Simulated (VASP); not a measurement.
Here is a VASP 6.6.1 calculation.

The input INCAR:

```
ALGO = Normal ; EDIFF = 1E-6
ENCUT = 520 ; GGA = PS
ISIF = 2 ; ISMEAR = 0
LASPH = True ; LCHARG = True
LELF = True ; LREAL = False
LVHAR = True ; LWAVE = False
NBANDS = 33 ; NELM = 100
PREC = Accurate ; SIGMA = 0.15
```

File KPOINTS:

```
k-points
0
Gamma
  14 14 8
```

The input POSCAR:

```
Ta4O
1.0
    3.2109380109      0.0000000000      0.0000000000
    0.0000000000      3.2109380109      0.0000000000
    0.0000000000      0.0000000000      6.7913346234
Ta O
4 1
Direct
    0.0000000000      0.0000000000      0.5000000000
    0.5000000000      0.5000000000      0.7827832025
    0.5000000000      0.5000000000      0.2172167975
    0.0000000000      0.0000000000      0.0000000000
    0.5000000000      0.5000000000      0.5000000000
```

Potentials or basis: VASP PAW PBE potentials, release 64 (Ta_pv, O).

Run with:

```console
$ cat potpaw_PBE.64/Ta_pv/POTCAR potpaw_PBE.64/O/POTCAR > POTCAR
$ mpirun -np 1 vasp_std > vasp.out
```

Question: Estimate the largest force.

Answer: 1.907 eV/Å.

Question: What does it give for the pressure?

Answer: 28.0 GPa.

Question: Predict the band gap on the k mesh.

Answer: Zero (bands 25 and 26 overlap by 1.03 eV).

Stress tensor (GPa, compression positive):
```
16.35  0.00  0.00
 0.00 16.35  0.00
 0.00  0.00 51.45
```

Caveat: the cell differs from its parent crystal (strain -0.0750 x Voigt [0, 0, 1, 0, 0, 0]); the stress differs along the axes, from 16 to 51 GPa; the PAW data sets were made with another functional, which shifts forces and pressure a little; spin-orbit coupling is left out, which moves the levels of the heavy elements.

The PBEsol single point behind this (5 atoms in its input) took 2.2 min (wall time) on one MPI rank of Intel Xeon 6975P-C (Granite Rapids). The host was shared with other jobs.
